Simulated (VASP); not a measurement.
# Ti8O17 (a cell with a defect) in VASP: a series of runs

The runs below take Ti8O17 (a cell with a defect) through single point, with PBE.

Everything below comes from runs of VASP 6.6.1. Logs are shortened: lines on timing, memory, paths and dates and some standing lists are left out, and cuts for length are marked.

### Step 1. The cell of the first run

The cell holds a defect, 25 atoms: a = 7.597 Å, b = 7.597 Å, c = 5.545 Å, α = 110.03°, β = 110.03°, γ = 90.00°.

### Step 2. Single point, PBE

INCAR

```
SYSTEM = Ti8O17
PREC = Accurate
ENCUT = 520
EDIFF = 1E-6
ISMEAR = -1
SIGMA = 0.01
LREAL = .FALSE.
LASPH = .TRUE.
NELM = 120
ALGO = Normal
ISIF = 2
LWAVE = .FALSE.
LCHARG = .FALSE.
GGA = PE
NBANDS = 117
GGA_COMPAT = .FALSE.
```

KPOINTS

```
Automatic mesh
0
G
  1 1 1
  0 0 0
```

POSCAR

```
Ti8O17
1.0
    0.0000000000     -7.5970067500      0.0000000000
    7.5970067500      0.0000000000      0.0000000000
   -1.8992516900      1.8992516900      4.8515712600
Ti O
8 17
Direct
    0.0002419563      0.0058454790      0.0079526813
    0.3902922599      0.1274536097      0.5191281061
    0.0080364317      0.5150440107      0.0221470518
    0.3819016484      0.6248007350      0.5135919615
    0.5020305831      0.0031193507      0.0091034425
    0.8726383636      0.1277913223      0.5212692681
    0.5017871494      0.5064843941      0.0175518395
    0.8769201423      0.6297703026      0.5076553281
    0.5027612194      0.2299232362      0.9269689672
    0.1168549012      0.0800808125      0.4298090017
    0.2805519862      0.0298241584      0.1045529320
    0.4005833067      0.4021218074      0.6041527256
    0.4901327714      0.7269448553      0.9249679659
    0.1082740118      0.6264637581      0.4219416536
    0.2776830899      0.4970873967      0.1024847360
    0.3936660745      0.9013810374      0.6075860463
    0.9796482543      0.2244321292      0.9218495948
    0.6038308704      0.0964553834      0.4222848414
    0.7809062162      0.0138747798      0.1037296935
    0.8347095191      0.4188578417      0.6163052833
    1.0085132158      0.7278051593      0.9251242040
    0.6007384630      0.6342907564      0.4208405670
    0.7803477242      0.5132756961      0.1110784468
    0.8933435744      0.8956468500      0.6038221110
    0.0328976263      0.3090467820      0.5217441658
```

Potentials or basis: VASP PAW PBE potentials, release 64 (Ti_sv, O).

Run with:

```sh
> cat potpaw_PBE.64/Ti_sv/POTCAR potpaw_PBE.64/O/POTCAR > POTCAR
> mpirun -np 1 vasp_gam > vasp.out
```

OUTCAR:

```text
SYSTEM = Ti8O17
   PREC = Accurate
   ENCUT = 520
   EDIFF = 1E-6
   ISMEAR = -1
   LREAL = .FALSE.
   LASPH = .TRUE.
   NELM = 120
   ISIF = 2
   GGA = PE

 ion  position               nearest neighbor table
   1  0.000  0.006  0.008-  17 1.87  19 1.91  24 1.96  11 2.00  21 2.01  10 2.06
   2  0.390  0.127  0.519-  18 1.87  16 1.94  10 1.97  12 1.97   9 1.98  11 2.01
   3  0.008  0.515  0.022-  21 1.87  14 1.94  23 1.96  15 1.96  20 2.04  17 2.08
   4  0.382  0.625  0.514-  22 1.91  12 1.92  14 1.96  16 1.98  13 2.00  15 2.00
   5  0.502  0.003  0.009-  11 1.92   9 1.93  16 1.95  13 1.98  19 1.99  18 2.01
   6  0.873  0.128  0.521-  25 1.84  18 1.92  17 1.94  24 1.96  19 2.03  10 2.09  20 2.13
   7  0.502  0.506  0.018-  13 1.91  15 1.92  22 1.97   9 1.99  23 1.99  12 2.01
   8  0.877  0.630  0.508-  24 1.90  23 1.93  20 1.96  14 1.97  22 1.99  21 2.04
   9  0.503  0.230  0.927-   5 1.93   2 1.98   7 1.99
  10  0.117  0.080  0.430-  25 1.82   2 1.97   1 2.06   6 2.09
  11  0.281  0.030  0.105-   5 1.92   1 2.00   2 2.01
  12  0.401  0.402  0.604-   4 1.92   2 1.97   7 2.01
  13  0.490  0.727  0.925-   7 1.91   5 1.98   4 2.00
  14  0.108  0.626  0.422-   3 1.94   4 1.96   8 1.97
  15  0.278  0.497  0.102-   7 1.92   3 1.96   4 2.00
  16  0.394  0.901  0.608-   2 1.94   5 1.95   4 1.98
  17  0.980  0.224  0.922-   1 1.87   6 1.94   3 2.08
  18  0.604  0.096  0.422-   2 1.87   6 1.92   5 2.01
  19  0.781  0.014  0.104-   1 1.91   5 1.99   6 2.03
  20  0.835  0.419  0.616-  25 1.87   8 1.96   3 2.04   6 2.13
  21  0.009  0.728  0.925-   3 1.87   1 2.01   8 2.04
  22  0.601  0.634  0.421-   4 1.91   7 1.97   8 1.99
  23  0.780  0.513  0.111-   8 1.93   3 1.96   7 1.99
  24  0.893  0.896  0.604-   8 1.90   6 1.96   1 1.96
  25  0.033  0.309  0.522-  10 1.82   6 1.84  20 1.87

  LATTYP: Found a base centered monoclinic cell.
 ALAT       =    10.7437899793
 B/A-ratio  =     1.0000000000
 C/A-ratio  =     0.5161543360
 COS(beta)  =    -0.4843512549

  Lattice vectors:

 A1 = (   0.0000000000,  -7.5970067500,   0.0000000000)
 A2 = (   7.5970067500,   0.0000000000,   0.0000000000)
 A3 = (  -1.8992516900,   1.8992516900,   4.8515712600)

Analysis of symmetry for initial positions (statically):
=====================================================================
 Subroutine PRICEL returns:
 Original cell was already a primitive cell.

 Routine SETGRP: Setting up the symmetry group for a
 base centered monoclinic supercell.

 Subroutine GETGRP returns: Found  1 space group operations
 (whereof  1 operations were pure point group operations)
 out of a pool of  4 trial point group operations.

The static configuration has the point symmetry C_1 .

Analysis of symmetry for dynamics (positions and initial velocities):
=====================================================================
 Subroutine PRICEL returns:
 Original cell was already a primitive cell.

 Routine SETGRP: Setting up the symmetry group for a
 base centered monoclinic supercell.

 Subroutine GETGRP returns: Found  1 space group operations
 (whereof  1 operations were pure point group operations)
 out of a pool of  4 trial point group operations.

The dynamic configuration has the point symmetry C_1 .

 Subroutine INISYM returns: Found  1 space group operations
 (whereof  1 operations are pure point group operations),
 and found     1 'primitive' translations

----------------------------------------------------------------------------------------

                                     Primitive cell

  volume of cell :     280.0061

  direct lattice vectors                    reciprocal lattice vectors
     0.000000000 -7.597006750  0.000000000     0.000000000 -0.131630790  0.051529698
     7.597006750  0.000000000  0.000000000     0.131630790  0.000000000  0.051529698
    -1.899251690  1.899251690  4.851571260     0.000000000  0.000000000  0.206118790

  length of vectors
     7.597006750  7.597006750  5.545453783     0.141357613  0.141357613  0.206118790

  position of ions in fractional coordinates (direct lattice)
     0.000241956  0.005845479  0.007952681
     0.390292260  0.127453610  0.519128106
     0.008036432  0.515044011  0.022147052
     0.381901648  0.624800735  0.513591961
     0.502030583  0.003119351  0.009103442
     0.872638364  0.127791322  0.521269268
[... 17 lines left out ...]
     0.893343574  0.895646850  0.603822111
     0.032897626  0.309046782  0.521744166

  ion indices of the primitive-cell ions
   primitive index   ion index
                 1           1
                 2           2
                 3           3
                 4           4
                 5           5
                 6           6
[... 17 lines left out ...]
                24          24
                25          25

----------------------------------------------------------------------------------------

 KPOINTS: Automatic mesh

Automatic generation of k-mesh.
 Grid dimensions read from file:
 generate k-points for:    1    1    1

 Generating k-lattice:

  Cartesian coordinates                     Fractional coordinates (reciprocal lattice)
     0.000000000 -0.131630790  0.051529698     1.000000000  0.000000000  0.000000000
     0.131630790  0.000000000  0.051529698     0.000000000  1.000000000  0.000000000
     0.000000000  0.000000000  0.206118790     0.000000000  0.000000000  1.000000000

  Length of vectors
     0.141357613  0.141357613  0.206118790

  Shift w.r.t. Gamma in fractional coordinates (k-lattice)
     0.000000000  0.000000000  0.000000000

 Subroutine IBZKPT returns following result:
 ===========================================

 Found      1 irreducible k-points:

 Following reciprocal coordinates:
            Coordinates               Weight
  0.000000  0.000000  0.000000      1.000000
   k-points           NKPTS =      1   k-points in BZ     NKDIM =      1   number of bands    NBANDS=    117
   number of dos      NEDOS =    301   number of ions     NIONS =     25
   total plane-waves  NPLWV = 151200
   dimension x,y,z NGX =    60 NGY =   60 NGZ =   42
   dimension x,y,z NGXF=   120 NGYF=  120 NGZF=   84
   ions per type =               8  17
   NGX,Y,Z   is equivalent  to a cutoff of  13.13, 13.13, 12.59 a.u.
   NGXF,Y,Z  is equivalent  to a cutoff of  26.26, 26.26, 25.18 a.u.
 SYSTEM =  Ti8O17
   PREC   = accura    normal or accurate (medium, high low for compatibility)
   ISTART =      0    job   : 0-new  1-cont  2-samecut
   ICHARG =      2    charge: 1-file 2-atom 10-const
   ISPIN  =      1    spin polarized calculation?
   LNONCOLLINEAR =      F non collinear calculations
   LSORBIT =      F    spin-orbit coupling
   LASPH  =      T    aspherical Exc in radial PAW
   ENCUT  =  520.0 eV  38.22 Ry    6.18 a.u.  14.13 14.13 10.31*2*pi/ulx,y,z
   NELM   =    120;   NELMIN=  2; NELMDL= -5     # of ELM steps
   EDIFF  = 0.1E-05   stopping-criterion for ELM
   LREAL  =      F    real-space projection
   EDIFFG = 0.1E-04   stopping-criterion for IOM
   NSW    =      0    number of steps for IOM
   IBRION =     -1    ionic relax: 0-MD 1-quasi-New 2-CG
   NFREE  =      0    steps in history (QN), initial steepest desc. (CG)
   ISIF   =      2    stress and relaxation
   ISYM   =      2    0-nonsym 1-usesym 2-fastsym
   POTIM  = 0.5000    time-step for ionic-motion
   TEBEG  =    0.0;   TEEND  =   0.0 temperature during run
   PSTRESS=    0.0 pullay stress
   NELECT =     198.0000    total number of electrons
   NUPDOWN=      -1.0000    fix difference up-down
   EMIN   =  10.00;   EMAX   =-10.00  energy-range for DOS
   EFERMI =   0.00;   METHOD = LEGACY
   ISMEAR =    -1;   SIGMA  =   0.01  broadening in eV -4-tet -1-fermi 0-gaus
   EFERMI_NEDOS =   21; number of points for ismear=-14 and -15
   IALGO  =     38    algorithm
   IMIX   =      4    mixing-type and parameters
     AMIX     =   0.40;   BMIX     =  1.00
     AMIX_MAG =   1.60;   BMIX_MAG =  1.00
  volume/ion in A,a.u.               =      11.20        75.58
  Fermi-wavevector in a.u.,A,eV,Ry     =   1.458503  2.756172 28.942747  2.127232
  Thomas-Fermi vector in A             =   2.575180
   LORBIT       =      0    0 simple, 1 ext, 2 COOP (PROOUT), +10 PAW based schemes
   GGA     = PE    functional components
   LHFCALC =     F    Hartree Fock is set to
   AEXX    =    0.0000 exact exchange contribution
   IVDW    =     0    specifies the selected vdW correction
   LEPSILON=     F    determine dielectric tensor
   LRPA    =     F    only Hartree local field effects (RPA)
 non-spin polarized calculation
  energy-cutoff  :      520.00
  volume of cell :      280.01
 maximum number of plane-waves:      3769
 NGX is ok and might be reduce to    60

 number of electron     197.9999999 magnetization

 Free energy of the ion-electron system (eV)
  ---------------------------------------------------
  ext. energy  EPLUGINS =         0.00000000
  ---------------------------------------------------
  free energy    TOTEN  =      -218.66028198 eV

  energy without entropy =     -218.66028198  energy(sigma->0) =     -218.66028198

 E-fermi :   3.7654     XC(G=0): -10.7895

 val. band max:        3.3617987051   @ k =   0.0000   0.0000   0.0000
 cond. band min:       5.7990068447   @ k =   0.0000   0.0000   0.0000
 fundamental gap:      2.4372081396
 Fermi energy:         3.7654487369

 k-point     1 :       0.0000    0.0000    0.0000
  band No.  band energies     occupation
      1     -53.0006      2.00000
      2     -52.9894      2.00000
      3     -52.9603      2.00000
      4     -52.9026      2.00000
      5     -52.8891      2.00000
      6     -52.8758      2.00000
[... 103 lines left out ...]
    110       7.1374      0.00000
    111       7.1604      0.00000
 [bands above 111 left out]

------------------------ aborting loop because EDIFF is reached ----------------------------------------

  FORCE on cell =-STRESS in cart. coord.  units (eV):
  Direction    XX          YY          ZZ          XY          YZ          ZX
  --------------------------------------------------------------------------------------
  -------------------------------------------------------------------------------------
  Total       -0.7647831     -0.3041598     15.0972127     -0.2263454     -1.5223750      0.9662645
  in kB       -4.3760412     -1.7403834     86.3853140     -1.2951346     -8.7109354      5.5289054
  external PRESSURE =      26.7562965 kB  Pullay stress =       0.0000000 kB

 VOLUME and BASIS-vectors are now :
 -----------------------------------------------------------------------------
  energy-cutoff  :      520.00
  volume of cell :      280.01
      direct lattice vectors                 reciprocal lattice vectors
     0.000000000 -7.597006750  0.000000000     0.000000000 -0.131630790  0.051529698
     7.597006750  0.000000000  0.000000000     0.131630790  0.000000000  0.051529698
    -1.899251690  1.899251690  4.851571260     0.000000000  0.000000000  0.206118790

 POSITION                                       TOTAL-FORCE (eV/Angst)
 -----------------------------------------------------------------------------------
      0.02930      0.01327      0.03858        -0.047070     -0.020290      0.019606
     -0.01769     -1.97910      2.51859         0.015661      0.018323      0.001696
      3.87073     -0.01899      0.10745        -0.055173     -0.000529     -0.017478
      3.77118     -1.92587      2.49173         0.010625      0.015632      0.000833
      0.00641     -3.79664      0.04417        -0.013717     -0.015724      0.009507
     -0.01919     -5.63942      2.52897        -0.066544      0.055233     -0.015805
[... 17 lines left out ...]
      5.65743     -5.63993      2.92949         0.012948      0.001704     -0.026125
      1.35691      0.74100      2.53128         0.101250     -0.090696     -0.001388
 -----------------------------------------------------------------------------------
    total drift:                               -0.001534      0.000066     -0.001380

  FREE ENERGIE OF THE ION-ELECTRON SYSTEM (eV)
  ---------------------------------------------------
  free  energy   TOTEN  =      -218.6602819840 eV

  energy  without entropy=     -218.6602819840  energy(sigma->0) =     -218.66028198
```

Run time: 99 s. Hardware: 1 thread of Intel Xeon 8481C, shared host; peak memory 0.36 GiB.

What came out:

```yaml
Free_energy: -218.6603 eV
Pressure: 2.7 GPa
Largest_force: 0.136 eV/Å
```

Forces on the atoms (eV/Å):
```
Ti  -0.047 -0.020  0.020
Ti   0.016  0.018  0.002
Ti  -0.055 -0.001 -0.017
Ti   0.011  0.016  0.001
Ti  -0.014 -0.016  0.010
Ti  -0.067  0.055 -0.016
Ti  -0.017 -0.010 -0.010
Ti  -0.008 -0.010  0.023
O    0.015 -0.010  0.023
O   -0.013  0.002  0.010
O    0.000  0.025 -0.013
O   -0.023  0.005 -0.018
O    0.019 -0.008  0.021
O    0.008  0.003  0.035
O   -0.011  0.007 -0.021
O   -0.007  0.008 -0.033
O    0.054  0.001  0.030
O   -0.003 -0.009  0.009
O   -0.002  0.017 -0.009
O   -0.022  0.039 -0.009
O    0.046 -0.009  0.006
O    0.013 -0.021  0.026
O   -0.007  0.007 -0.041
O    0.013  0.002 -0.026
O    0.101 -0.091 -0.001
```

Caveat: the k points lie up to 1.28 Å⁻¹ apart, too coarse for converged energies, forces and pressures.

### Step 3. Single point, PBE

INCAR

```
PREC     = Accurate       # precision mode
ENCUT    = 520            # plane-wave cutoff, eV
EDIFF    = 1E-6           # SCF threshold, eV
ISMEAR   = -1             # smearing method
SIGMA    = 0.01           # smearing width, eV
LREAL    = F              # projectors in reciprocal space
LASPH    = T              # aspherical terms in the spheres
NELM     = 120            # most SCF steps
ALGO     = Normal         # electronic algorithm
ISIF     = 2              # what is computed and relaxed
LWAVE    = F              # write WAVECAR
LCHARG   = T              # write CHGCAR
GGA      = PE             # functional
LELF     = T              # ELF
LVHAR    = T            
NBANDS   = 117            # bands
GGA_COMPAT= F
```

KPOINTS

```
Automatic mesh
0
Gamma
  1 1 1
```

POSCAR

```
Ti8O17
1.0
    0.0000000000     -7.5970067500      0.0000000000
    7.5970067500      0.0000000000      0.0000000000
   -1.8992516900      1.8992516900      4.8515712600
Ti O
8 17
Direct
   -0.0039283556      0.0039462048      0.0096502925
    0.3888008985      0.1373140157      0.5149126407
   -0.0013428622      0.5076746863      0.0125046897
    0.3866134991      0.6327579060      0.5133029477
    0.4983418698     -0.0023306149      0.0087333660
    0.8747754576      0.1356978372      0.5210769273
    0.5011289675      0.5025037592      0.0181143208
    0.8832478514      0.6311101630      0.5187046039
    0.4626724025      0.2292777079      0.9166014294
    0.1022724259      0.0173099184      0.4300206023
    0.2794084599      0.0186655028      0.1123427069
    0.4292903413      0.4103952129      0.6092871283
    0.4727475163      0.7308938622      0.9277749648
    0.1070690068      0.6236694285      0.4294749265
    0.2774641088      0.5139442933      0.1058478418
    0.4266180661      0.9024829288      0.6132737259
    1.0040979691      0.2294796296      0.9114895707
    0.6090083232      0.1151036448      0.4327541328
    0.7763786122      0.0256923606      0.1065376862
    0.8702519819      0.4104942663      0.6090227519
    1.0026124196      0.7301762106      0.9266629200
    0.6065991933      0.6223275398      0.4181296449
    0.7798945085      0.5074753560      0.1052559764
    0.8746994473      0.9025918708      0.6159341330
    0.1051056221      0.2068885117      0.4214719482
```

Potentials or basis: VASP PAW PBE potentials, release 64 (Ti_sv, O).

Run with:

```sh
> cat potpaw_PBE.64/Ti_sv/POTCAR potpaw_PBE.64/O/POTCAR > POTCAR
> mpirun -np 1 vasp_gam > vasp.out
```

Wall time 3.4 min (1 thread of Intel Xeon 8481C, shared host); peak memory 0.36 GiB.

Results (log left out):

| Property | Result |
| --- | --- |
| Free energy | -219.9223 eV |
| Pressure | 1.7 GPa |
| Largest force | 0.330 eV/Å |

Forces in eV/Å, atoms in the order of the input:
```
Ti   0.000 -0.026 -0.004
Ti  -0.009  0.016  0.008
Ti  -0.013 -0.025  0.018
Ti  -0.004  0.032 -0.003
Ti   0.012 -0.015  0.019
Ti   0.003  0.010 -0.017
Ti   0.004 -0.023 -0.008
Ti   0.003  0.011 -0.012
O   -0.013  0.010  0.025
O   -0.329 -0.008  0.024
O   -0.004  0.028 -0.025
O    0.000 -0.011 -0.018
O   -0.013  0.006  0.018
O    0.008 -0.025  0.014
O   -0.008  0.023 -0.023
O    0.026 -0.011 -0.034
O    0.001 -0.011  0.041
O    0.000 -0.008  0.008
O   -0.001  0.019 -0.010
O   -0.016  0.013 -0.027
O    0.016 -0.011  0.021
O    0.008 -0.022  0.029
O   -0.011  0.029 -0.014
O    0.013  0.012 -0.038
O    0.329 -0.013  0.009
```

Stress tensor (GPa, compression positive):
```
-1.79 -0.05  1.63
-0.05 -1.32  0.22
 1.63  0.22  8.07
```

Levels at points of the mesh, in eV from the Fermi level:
```tsv
k point	band 96	band 97	band 98	band 99	band 100	band 101	band 102	band 103
(0.00, 0.00, 0.00)	-0.79	-0.73	-0.50	-0.40	2.32	2.59	2.79	2.84
```

Caveat: the k points lie up to 1.28 Å⁻¹ apart, too coarse for converged energies, forces and pressures.
